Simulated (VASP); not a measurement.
# CoSn2: single point with PBEsol

CoSn2:

```
CELL_PARAMETERS angstrom
-3.05754 3.05754 2.62213
3.05754 -3.05754 2.62213
3.05754 3.05754 -2.62213
ATOMIC_POSITIONS crystal
Co 0.25000 0.25000 0.00000
Co 0.75000 0.75000 0.00000
Sn 0.66555 0.16555 0.83111
Sn 0.16555 0.33445 0.50000
Sn 0.33445 0.83445 0.16889
Sn 0.83445 0.66555 0.50000
```

```yaml
Program: VASP 6.6.1
Task: single point
Functional: PBEsol
Potentials_or_basis: VASP PAW PBE potentials, release 64 (Co, Sn_d)
Cutoff: 520 eV
k_mesh: 8 × 8 × 8
Occupations: gaussian, width 0.1 eV
Spin: no spin polarisation
Dipole_correction: no
Further_INCAR_settings: ALGO = Fast; EDIFF = 1e-06; NBANDS = 46
```

```json
{
 "Pressure": "11.9 GPa",
 "Band gap on the k mesh": "zero (bands 37 and 38 overlap by 1.84 eV)"
}
```

Levels at points of the mesh, in eV from the Fermi level:
| k point | band 34 | band 35 | band 36 | band 37 | band 38 | band 39 | band 40 | band 41 |
| --- | --- | --- | --- | --- | --- | --- | --- | --- |
| (0.00, 0.00, 0.00) | -1.53 | -1.31 | -1.16 | -0.66 | -0.66 | 0.50 | 0.61 | 0.70 |
| (0.50, 0.00, 0.00) | -1.18 | -0.82 | -0.82 | 0.23 | 0.23 | 2.30 | 2.30 | 3.53 |
| (0.50, 0.50, 0.00) | -1.28 | -1.19 | -0.80 | -0.66 | 0.83 | 0.99 | 1.79 | 3.32 |
| (0.50, 0.50, 0.50) | -0.78 | -0.78 | 0.29 | 0.58 | 1.75 | 2.76 | 2.76 | 2.91 |

Run time: 3.5 min on 1 thread of AMD EPYC 9R45 96-Core Processor (Zen 5) (shared host), peak memory 0.34 GiB.

Caveat: the cell stands under pressure; the PAW data sets were made with another functional, which shifts forces and pressure a little; spin-orbit coupling is left out, which moves the levels of the heavy elements; the run has no spin polarisation. Spin polarisation is off, so any magnetic state and its effect on volume and gap are missing.
